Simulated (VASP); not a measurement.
# FeO (P-1) in VASP: single point with PBE+U

Aim: the single point of FeO with PBE+U.

Program: VASP 6.6.1. These are calculated values, not measurements. Logs are shortened: lines on timing, memory, paths and dates and some standing lists are left out, and cuts for length are marked.

## 1. The cell of the first run

The typed cell holds 4 atoms: a = 3.222 Å, b = 3.259 Å, c = 5.574 Å, α = 87.04°, β = 88.50°, γ = 60.44°.

## 2. Single point, PBE+U

Contents of INCAR:

```
ALGO = Normal
EDIFF = 1E-6
ENCUT = 520
GGA = PE
ISIF = 2
ISMEAR = 0
LASPH = T
LCHARG = F
LDAU = T
LDAUJ = 0 0
LDAUL = 2 -1
LDAUPRINT = 1
LDAUTYPE = 2
LDAUU = 5.3 0
LMAXMIX = 4
LREAL = F
LWAVE = F
NBANDS = 22
NELM = 150
PREC = Accurate
SIGMA = 0.02
```

Contents of KPOINTS:

```
k-points
0
Gamma
  10 10 6
```

Contents of POSCAR:

```
FeO
1.0
    3.2217955069      0.0000000000      0.0000000000
    1.6079017791      2.8345089372      0.0000000000
    0.1460411188      0.2477535908      5.5664204293
Fe O
2 2
Direct
    0.5000000000      0.5000000000      0.0000000000
    0.5000000000      0.5000000000      0.5000000000
    0.1637630000      0.1709330000      0.2557010000
    0.8362370000      0.8290670000      0.7442990000
```

Potentials or basis: VASP PAW PBE potentials, release 64 (Fe, O).

On the command line:

```bash
$ cat potpaw_PBE.64/Fe/POTCAR potpaw_PBE.64/O/POTCAR > POTCAR
$ mpirun -np 1 vasp_std > vasp.out
```

OUTCAR:

```text
EDIFF = 1E-6
   ENCUT = 520
   GGA = PE
   ISIF = 2
   ISMEAR = 0
   LASPH = T
   LREAL = F
   NELM = 150
   PREC = Accurate

 ion  position               nearest neighbor table
   1  0.500  0.500  0.000-   3 2.29   4 2.29   3 2.34   4 2.34   4 2.43   3 2.43   2 2.79   2 2.79

   2  0.500  0.500  0.500-   3 2.29   4 2.29   3 2.30   4 2.30   3 2.36   4 2.36   1 2.79   1 2.79

   3  0.164  0.171  0.256-   2 2.29   1 2.29   2 2.30   1 2.34   2 2.36   1 2.43
   4  0.836  0.829  0.744-   2 2.29   1 2.29   2 2.30   1 2.34   2 2.36   1 2.43

  LATTYP: Found a triclinic cell.
 ALAT       =     3.2588017808
 B/A-ratio  =     0.9886442084
 C/A-ratio  =     1.7103970140
 COS(alpha) =     0.0262011454
 COS(beta)  =     0.0515897754
 COS(gamma) =     0.4934027558

  Lattice vectors:

 A1 = (  -1.6079017791,  -2.8345089372,   0.0000000000)
 A2 = (  -3.2217955069,   0.0000000000,   0.0000000000)
 A3 = (  -0.1460411188,  -0.2477535908,  -5.5664204293)

Analysis of symmetry for initial positions (statically):
=====================================================================
 Subroutine PRICEL returns:
 Original cell was already a primitive cell.

 Routine SETGRP: Setting up the symmetry group for a
 triclinic supercell.

 Subroutine GETGRP returns: Found  2 space group operations
 (whereof  2 operations were pure point group operations)
 out of a pool of  2 trial point group operations.

The static configuration has the point symmetry S_2 .

Analysis of symmetry for dynamics (positions and initial velocities):
=====================================================================
 Subroutine PRICEL returns:
 Original cell was already a primitive cell.

 Routine SETGRP: Setting up the symmetry group for a
 triclinic supercell.

 Subroutine GETGRP returns: Found  2 space group operations
 (whereof  2 operations were pure point group operations)
[... 183 lines left out ...]
 onsite density matrix

spin component  1

  0.6566 -0.0077  0.0115 -0.4132 -0.0156
 -0.0077  0.3694  0.0187  0.0120 -0.3957
  0.0115  0.0187  0.9605  0.0144  0.0132
 -0.4132  0.0120  0.0144  0.4020 -0.0062
 -0.0156 -0.3957  0.0132 -0.0062  0.6972

spin component  2

  0.6566 -0.0077  0.0115 -0.4132 -0.0156
 -0.0077  0.3694  0.0187  0.0120 -0.3957
  0.0115  0.0187  0.9605  0.0144  0.0132
 -0.4132  0.0120  0.0144  0.4020 -0.0062
 -0.0156 -0.3957  0.0132 -0.0062  0.6972

 occupancies and eigenvectors

  o =  0.0945  v =  0.5506  0.3218 -0.0300  0.7333  0.2337  0.0000  0.0000  0.0000  0.0000  0.0000      0.0000  0.0000  0.0000  0.0000  0.0000  0.0000  0.0000  0.0000  0.0000  0.0000
  o =  0.0945  v =  0.0000  0.0000  0.0000  0.0000  0.0000  0.5506  0.3218 -0.0300  0.7333  0.2337      0.0000  0.0000  0.0000  0.0000  0.0000  0.0000  0.0000  0.0000  0.0000  0.0000
  o =  0.1059  v = -0.2226  0.7663 -0.0160 -0.3304  0.5038  0.0000  0.0000  0.0000  0.0000  0.0000      0.0000  0.0000  0.0000  0.0000  0.0000  0.0000  0.0000  0.0000  0.0000  0.0000
  o =  0.1059  v =  0.0000  0.0000  0.0000  0.0000  0.0000 -0.2226  0.7663 -0.0160 -0.3304  0.5038      0.0000  0.0000  0.0000  0.0000  0.0000  0.0000  0.0000  0.0000  0.0000  0.0000
  o =  0.9612  v =  0.0000  0.0000  0.0000  0.0000  0.0000  0.2777 -0.2374 -0.8483 -0.2355  0.3025      0.0000  0.0000  0.0000  0.0000  0.0000  0.0000  0.0000  0.0000  0.0000  0.0000
  o =  0.9612  v =  0.2777 -0.2374 -0.8483 -0.2355  0.3025  0.0000  0.0000  0.0000  0.0000  0.0000      0.0000  0.0000  0.0000  0.0000  0.0000  0.0000  0.0000  0.0000  0.0000  0.0000
  o =  0.9618  v = -0.5237 -0.4123  0.0695  0.3723  0.6421  0.0000  0.0000  0.0000  0.0000  0.0000      0.0000  0.0000  0.0000  0.0000  0.0000  0.0000  0.0000  0.0000  0.0000  0.0000
  o =  0.9618  v =  0.0000  0.0000  0.0000  0.0000  0.0000 -0.5237 -0.4123  0.0695  0.3723  0.6421      0.0000  0.0000  0.0000  0.0000  0.0000  0.0000  0.0000  0.0000  0.0000  0.0000
  o =  0.9622  v =  0.0000  0.0000  0.0000  0.0000  0.0000 -0.5440  0.2879 -0.5239  0.3987 -0.4333      0.0000  0.0000  0.0000  0.0000  0.0000  0.0000  0.0000  0.0000  0.0000  0.0000
  o =  0.9622  v = -0.5440  0.2879 -0.5239  0.3987 -0.4333  0.0000  0.0000  0.0000  0.0000  0.0000      0.0000  0.0000  0.0000  0.0000  0.0000  0.0000  0.0000  0.0000  0.0000  0.0000

 number of electron      28.0000041 magnetization

 Free energy of the ion-electron system (eV)
  ---------------------------------------------------
  ext. energy  EPLUGINS =         0.00000000
  ---------------------------------------------------
  free energy    TOTEN  =       -20.54365722 eV

  energy without entropy =      -20.54365722  energy(sigma->0) =      -20.54365722

 E-fermi :   1.0807     XC(G=0): -10.8228

 val. band max:        0.9753920564   @ k =  -0.1000   0.1000  -0.0000
 cond. band min:       3.2439140928   @ k =   0.0000   0.0000   0.0000
 fundamental gap:      2.2685220364
 Fermi energy:         1.0806975928

 k-point     1 :       0.0000    0.0000    0.0000
  band No.  band energies     occupation
      1     -15.1852      2.00000
      2     -14.5846      2.00000
      3      -3.2169      2.00000
      4      -1.4003      2.00000
      5      -0.9030      2.00000
      6      -0.8196      2.00000
[... 589 lines left out ...]
     21      10.6356      0.00000
     22      11.9176      0.00000

 [... further k-points ...]

------------------------ aborting loop because EDIFF is reached ----------------------------------------

  FORCE on cell =-STRESS in cart. coord.  units (eV):
  Direction    XX          YY          ZZ          XY          YZ          ZX
  --------------------------------------------------------------------------------------
  -------------------------------------------------------------------------------------
  Total       -9.6732107     -9.8976068    -11.1785771      0.0517342     -0.1230718     -0.1231772
  in kB     -304.8803417   -311.9528611   -352.3264928      1.6305584     -3.8789792     -3.8823006
  external PRESSURE =    -323.0532319 kB  Pullay stress =       0.0000000 kB

 VOLUME and BASIS-vectors are now :
 -----------------------------------------------------------------------------
  energy-cutoff  :      520.00
  volume of cell :       50.83
      direct lattice vectors                 reciprocal lattice vectors
     3.221795507  0.000000000  0.000000000     0.310385932 -0.176069331 -0.000306714
     1.607901779  2.834508937  0.000000000     0.000000000  0.352794795 -0.015702403
     0.146041119  0.247753591  5.566420429     0.000000000  0.000000000  0.179648665

 POSITION                                       TOTAL-FORCE (eV/Angst)
 -----------------------------------------------------------------------------------
      2.41485      1.41725      0.00000        -0.000000     -0.000000      0.000000
      2.48787      1.54113      2.78321        -0.000000     -0.000000      0.000000
      0.83980      0.54786      1.42334         0.012751      0.042275     -0.196331
      4.13594      2.53440      4.14308        -0.012751     -0.042275      0.196331
 -----------------------------------------------------------------------------------
    total drift:                                0.000000     -0.000000      0.000000

  FREE ENERGIE OF THE ION-ELECTRON SYSTEM (eV)
  ---------------------------------------------------
  free  energy   TOTEN  =       -20.5436572209 eV

  energy  without entropy=      -20.5436572209  energy(sigma->0) =      -20.54365722
```

OSZICAR:

```text
N       E                     dE             d eps       ncg     rms          rms(c)
DAV:   1     0.246406143890E+03    0.24641E+03   -0.13153E+04 13384   0.145E+03
DAV:   2     0.135465601738E+02   -0.23286E+03   -0.21661E+03 13706   0.323E+02
DAV:   3    -0.165783120047E+02   -0.30125E+02   -0.27972E+02 16678   0.128E+02
[... 17 lines left out ...]
DAV:  21    -0.205436477094E+02   -0.37542E-05   -0.12271E-05 14896   0.293E-02    0.470E-03
DAV:  22    -0.205436513610E+02   -0.36516E-05   -0.15137E-05 10980   0.395E-02    0.304E-03
DAV:  23    -0.205436555982E+02   -0.42372E-05   -0.36291E-05 20876   0.565E-02    0.487E-03
DAV:  24    -0.205436568811E+02   -0.12829E-05   -0.20942E-05 11876   0.425E-02    0.377E-03
DAV:  25    -0.205436572209E+02   -0.33981E-06   -0.32503E-06 11142   0.192E-02
   1 F= -.20543657E+02 E0= -.20543657E+02  d E =-.355252E-16
```

stdout:

```text
POSCAR found type information on POSCAR FeO
 POSCAR found :  2 types and       4 ions
 scaLAPACK will be used
 LDA part: xc-table for (Slater+PW92), standard interpolation
 POSCAR, INCAR and KPOINTS ok, starting setup
 FFT: planning ... GRIDC
 FFT: planning ... GRID_SOFT
 FFT: planning ... GRID
 WAVECAR not read
 entering main loop
```

Wall time 9.7 min (1 thread of Intel Xeon 8259CL, shared host); peak memory 0.4 GiB.

Results:

```yaml
Free_energy: -20.5437 eV
Pressure: -32.3 GPa
Largest_force: 0.201 eV/Å
Band_gap_on_the_k_mesh: 2.27 eV (least direct gap 2.28 eV)
```

Forces on the atoms (eV/Å):
```
Fe   0.000  0.000  0.000
Fe   0.000  0.000  0.000
O    0.013  0.042 -0.196
O   -0.013 -0.042  0.196
```

Eigenvalues of the final occupation matrices:
```
    site  spin  trace               eigenvalues
site 1 d     1   3.08  0.09 0.11 0.96 0.96 0.96
site 1 d     2   3.08  0.09 0.11 0.96 0.96 0.96
site 2 d     1   3.09  0.09 0.11 0.96 0.96 0.96
site 2 d     2   3.09  0.09 0.11 0.96 0.96 0.96
```

Caveat: the cell stands under tension; the run has no spin polarisation.
